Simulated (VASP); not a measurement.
# CO2: relaxation of cell and atoms with PBEsol

CO2:

```
C O
1.0
     3.31544    0.00000    0.00000
    -1.65772    2.87126    0.00000
     0.00000    0.00000    2.57185
C O
1 2
Direct
  0.00000 0.00000 0.00000
  0.33333 0.66667 0.50000
  0.66667 0.33333 0.50000
```

* Program: VASP 6.6.1
* Task: relaxation of cell and atoms
* Functional: PBEsol
* Potentials or basis: VASP PAW PBE potentials, release 64 (C, O)
* Cutoff: 600 eV
* k mesh: 8 × 8 × 9
* Occupations: gaussian, width 0.02 eV
* Spin: no spin polarisation
* Dipole correction: no
* Further INCAR settings: ALGO = Normal; EDIFF = 1e-07; IBRION = 2; EDIFFG = -0.01; NSW = 50; ISIF = 3

The relaxed volume is 8.08 Å³/atom. The relaxed cell is a = 3.309 Å, b = 3.309 Å, c = 2.554 Å, α = 90.00°, β = 90.00°, γ = 120.00°. The space group after relaxing (to 0.1 Å) is P6/mmm (No. 191). The energy gained by relaxing is 0.5 meV/atom, the ionic steps are 4 and the pressure after relaxing is 0.0 GPa. The band gap on the k mesh is zero (bands 8 and 9 overlap by 1.43 eV).

Stress tensor (GPa, compression positive):
```
 0.09  0.00  0.00
 0.00  0.09  0.00
 0.00  0.00 -0.09
```

The path:
| step | energy change (eV) | largest force (eV/Å) | pressure (GPa) | volume (Å³) |
| --- | --- | --- | --- | --- |
| 1 | 0.0000 | 0.0000 | -1.47 | 24.48 |
| 2 | -0.0013 | 0.0000 | 0.23 | 24.22 |
| 3 | -0.0013 | 0.0000 | 0.15 | 24.23 |
| 4 | -0.0014 | 0.0000 | 0.03 | 24.23 |

Final structure:
```
C O
1.0
     3.30942    0.00000    0.00000
    -1.65471    2.86604    0.00000
     0.00000    0.00000    2.55431
C O
1 2
Direct
  0.00000 0.00000 0.00000
  0.33333 0.66667 0.50000
  0.66667 0.33333 0.50000
```

Levels at points of the mesh, in eV from the Fermi level:
```
           k point  band 4  band 5  band 6  band 7  band 8  band 9  band 10  band 11  band 12
(0.00, 0.00, 0.00)   -5.45   -5.45   -3.01   -2.83   -2.83    0.65     4.01     4.01     4.09
(0.50, 0.00, 0.00)   -7.40   -1.45   -1.38   -0.86   -0.62    1.40     1.81     2.44     3.08
```

Wall time 31 s on 1 thread of Intel Xeon 8481C (shared host), peak memory 0.15 GiB.

Caveat: the PAW data sets were made with another functional, which shifts forces and pressure a little.
